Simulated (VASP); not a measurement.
# Ni (Im-3m) in VASP: notebook, part 2 of 2

VASP 6.6.1.

### Step 3. Single point, PBEsol, collinear spin, ferromagnetic start (9.52 Å³/atom)

This run uses another cell than the first one, of 9.52 Å³/atom.

The input, INCAR:

```
SYSTEM = Ni
PREC     = Accurate       ! precision mode
ENCUT    = 520            ! plane-wave cutoff, eV
EDIFF    = 1E-6           ! SCF threshold, eV
ISMEAR   = 0              ! smearing method
SIGMA    = 0.1            ! smearing width, eV
LREAL    = .FALSE.        ! projectors in reciprocal space
LASPH    = .TRUE.         ! aspherical terms in the spheres
NELM     = 150            ! most SCF steps
ALGO     = Fast           ! electronic algorithm
ISIF     = 2              ! what is computed and relaxed
LWAVE    = .FALSE.        ! write WAVECAR
LCHARG   = .FALSE.        ! write CHGCAR
ISPIN    = 2              ! spin polarisation
MAGMOM   = 0.6            ! initial moments
LORBIT   = 11             ! projections on sites
LMAXMIX  = 4              ! l up to which the mixer works
GGA      = PS             ! functional
NBANDS   = 15             ! bands
```

The input, KPOINTS:

```
Automatic mesh
0
G
  22 22 22
  0 0 0
```

The input, POSCAR:

```
Ni
1.0
   -1.3349058909      1.3349058909      1.3349058909
    1.3349058909     -1.3349058909      1.3349058909
    1.3349058909      1.3349058909     -1.3349058909
Ni
1
Direct
    0.0000000000      0.0000000000      0.0000000000
```

Potentials or basis: VASP PAW PBE potentials, release 64 (Ni).

Started as:

```sh
$ cat potpaw_PBE.64/Ni/POTCAR > POTCAR
$ mpirun -np 1 vasp_std > vasp.out
```

OUTCAR:

```text
SYSTEM = Ni
   PREC = Accurate
   ENCUT = 520
   EDIFF = 1E-6
   ISMEAR = 0
   LREAL = .FALSE.
   LASPH = .TRUE.
   NELM = 150
   ISIF = 2
   ISPIN = 2
   LORBIT = 11
   GGA = PS

 ion  position               nearest neighbor table
   1  0.000  0.000  0.000-

  LATTYP: Found a body centered cubic cell.
 ALAT       =     2.6698117818

  Lattice vectors:

 A1 = (  -1.3349058909,   1.3349058909,   1.3349058909)
 A2 = (   1.3349058909,  -1.3349058909,   1.3349058909)
 A3 = (   1.3349058909,   1.3349058909,  -1.3349058909)
[... 1075 lines left out ...]
  -------------------------------------------------------------------------------------
  Total        1.5193855      1.5193855      1.5193855      0.0000000     -0.0000000      0.0000000
  in kB      255.8389241    255.8389241    255.8389241      0.0000000     -0.0000000      0.0000000
  external PRESSURE =     255.8389241 kB  Pullay stress =       0.0000000 kB

 VOLUME and BASIS-vectors are now :
 -----------------------------------------------------------------------------
  energy-cutoff  :      520.00
  volume of cell :        9.52
      direct lattice vectors                 reciprocal lattice vectors
    -1.334905891  1.334905891  1.334905891     0.000000000  0.374558239  0.374558239
     1.334905891 -1.334905891  1.334905891     0.374558239  0.000000000  0.374558239
     1.334905891  1.334905891 -1.334905891     0.374558239  0.374558239  0.000000000

 POSITION                                       TOTAL-FORCE (eV/Angst)
 -----------------------------------------------------------------------------------
      0.00000      0.00000      0.00000         0.000000      0.000000     -0.000000
 -----------------------------------------------------------------------------------
    total drift:                                0.000000      0.000000      0.000000

  FREE ENERGIE OF THE ION-ELECTRON SYSTEM (eV)
  ---------------------------------------------------
  free  energy   TOTEN  =        -5.9698161845 eV

  energy  without entropy=       -5.9621583675  energy(sigma->0) =       -5.96598728

 total charge

# of ion       s       p       d       tot
------------------------------------------
    1        0.555   0.625   8.412   9.591

 magnetization (x)

# of ion       s       p       d       tot
------------------------------------------
    1       -0.003  -0.010   0.386   0.373
```

It took 48 s on 1 thread of Intel Xeon 6975P-C (Granite Rapids), shared host; peak memory 0.18 GiB.

What came out:

| Property | Result |
| --- | --- |
| Free energy | -5.9698 eV |
| Pressure | 25.6 GPa |
| Net moment | 0.37 μB per cell |
| Site moments | Ni +0.37 μB |
| Valence electrons inside the program's atomic spheres | Ni 9.59 |

Caveat: the cell stands under pressure; the PAW data sets were made with another functional, which shifts forces and pressure a little.

### Step 4. Single point, PBEsol, collinear spin, ferromagnetic start (9.83 Å³/atom)

This run uses another cell than the first one, of 9.83 Å³/atom.

The input, INCAR:

```
SYSTEM = Ni
PREC = Accurate
ENCUT = 520
EDIFF = 1E-7
ISMEAR = 0
SIGMA = 0.1
LREAL = .FALSE.
LASPH = .TRUE.
NELM = 150
ALGO = Fast
ISIF = 2
LWAVE = .FALSE.
LCHARG = .FALSE.
ISPIN = 2
MAGMOM = 0.6
LORBIT = 11
LMAXMIX = 4
GGA = PS
NBANDS = 15
```

KPOINTS is that of step 3.

The input, POSCAR:

```
Ni
1.0
   -1.3494168744      1.3494168744      1.3494168744
    1.3494168744     -1.3494168744      1.3494168744
    1.3494168744      1.3494168744     -1.3494168744
Ni
1
Direct
    0.0000000000      0.0000000000      0.0000000000
```

Started as:

```sh
$ cat potpaw_PBE.64/Ni/POTCAR > POTCAR
$ mpirun -np 1 vasp_std > vasp.out
```

Wall time 47 s (1 thread of Intel Xeon 6975P-C (Granite Rapids), shared host); peak memory 0.18 GiB.

Results (log left out):

```
Free energy                                           : -6.0098 eV
Pressure                                              : 15.7 GPa
Net moment                                            : 0.45 μB per cell
Site moments                                          : Ni +0.45 μB
Valence electrons inside the program's atomic spheres : Ni 9.52
```

Levels at points of the mesh, in eV from the Fermi level:
Spin up:
```tsv
k point	band 1	band 2	band 3	band 4	band 5	band 6	band 7	band 8	band 9	band 10
(0.00, 0.00, 0.00)	-9.63	-2.48	-2.48	-2.48	-0.86	-0.86	27.51	27.51	27.51	33.14
(0.50, 0.00, 0.00)	-5.16	-3.56	-0.93	-0.67	0.12	0.15	7.34	20.02	21.57	25.34
(0.50, 0.50, 0.50)	-4.75	-4.75	-0.11	-0.11	-0.11	10.40	10.40	10.40	16.73	16.73
```
Spin down:
| k point | band 3 | band 4 | band 5 | band 6 | band 7 | band 8 |
| --- | --- | --- | --- | --- | --- | --- |
| (0.00, 0.00, 0.00) | -1.95 | -1.95 | -0.46 | -0.46 | 27.47 | 27.47 |
| (0.50, 0.00, 0.00) | -0.49 | -0.26 | 0.12 | 0.76 | 7.63 | 19.99 |
| (0.50, 0.50, 0.50) | 0.49 | 0.49 | 0.49 | 10.45 | 10.45 | 10.45 |

Caveat: the cell stands under pressure; the PAW data sets were made with another functional, which shifts forces and pressure a little.

### Step 5. Summary

| cell | further INCAR settings | gap on the mesh (eV) | pressure (GPa) | moment (μB) |
| --- | --- | --- | --- | --- |
| a = 2.286 Å, angles 109.5°, 1 atom | ALGO = Fast; EDIFF = 1e-06; NBANDS = 15 | none | 37.0 | 0.12 |
| a = 2.312 Å, angles 109.5°, 1 atom | ALGO = Fast; EDIFF = 1e-06; NBANDS = 15 | none | 25.6 | 0.37 |
| a = 2.337 Å, angles 109.5°, 1 atom | ALGO = Fast; EDIFF = 1e-07; NBANDS = 15 | none | 15.7 | 0.45 |

Alike in all rows: task single point; level PBEsol; potentials or basis VASP PAW PBE potentials, release 64 (Ni); spin collinear, ferromagnetic start; k mesh 22 × 22 × 22; cutoff (eV) 520; smearing gaussian 0.1 eV.

Caveats: the cell stands under pressure; the PAW data sets were made with another functional, which shifts forces and pressure a little.

Absolute energies hang on the potentials; compare differences alone.
